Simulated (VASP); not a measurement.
Write the native input for VASP 6.6.1 that does the following.

| Quantity | Value |
| --- | --- |
| Task | single point |
| Functional | PBE |
| Potentials or basis | VASP PAW PBE potentials, release 64 (Zn, S) |
| Cutoff | 520 eV |
| k mesh | 10 × 10 × 10 |
| Occupations | gaussian, width 0.01 eV |
| Spin | no spin polarisation |
| Dipole correction | no |
| Further INCAR settings | ALGO = Normal; EDIFF = 1e-06; NBANDS = 16 |

The structure of ZnS lies in POSCAR:

```
ZnS
1.0
    0.0000000000      2.4839667134      2.4839667134
    2.4839667134      0.0000000000      2.4839667134
    2.4839667134      2.4839667134      0.0000000000
Zn S
1 1
Direct
    0.0000000000      0.0000000000      0.0000000000
    0.7500000000      0.7500000000      0.7500000000
```

These files were run (other wordings do the same):

INCAR

```
ALGO = Normal
EDIFF = 1E-6
ENCUT = 520
GGA = PE
ISIF = 2
ISMEAR = 0
LASPH = True
LCHARG = False
LREAL = False
LWAVE = False
NBANDS = 16
NELM = 60
PREC = Accurate
SIGMA = 0.01
```

KPOINTS

```
k-points
0
Gamma
  10 10 10
```

Potentials or basis: VASP PAW PBE potentials, release 64 (Zn, S).

The run is started by

```bash
$ cat potpaw_PBE.64/Zn/POTCAR potpaw_PBE.64/S/POTCAR > POTCAR
$ mpirun -np 1 vasp_std > vasp.out
```

It gave:

* Pressure: 35.4 GPa
* Band gap on the k mesh: 2.72 eV (least direct gap 3.29 eV)

Caveat: the cell stands under pressure.

It took 23 s on 1 thread of Intel(R) Xeon(R) Platinum 8259CL CPU @ 2.50GHz (Skylake/Cascade Lake) (shared host), peak memory 0.16 GiB.
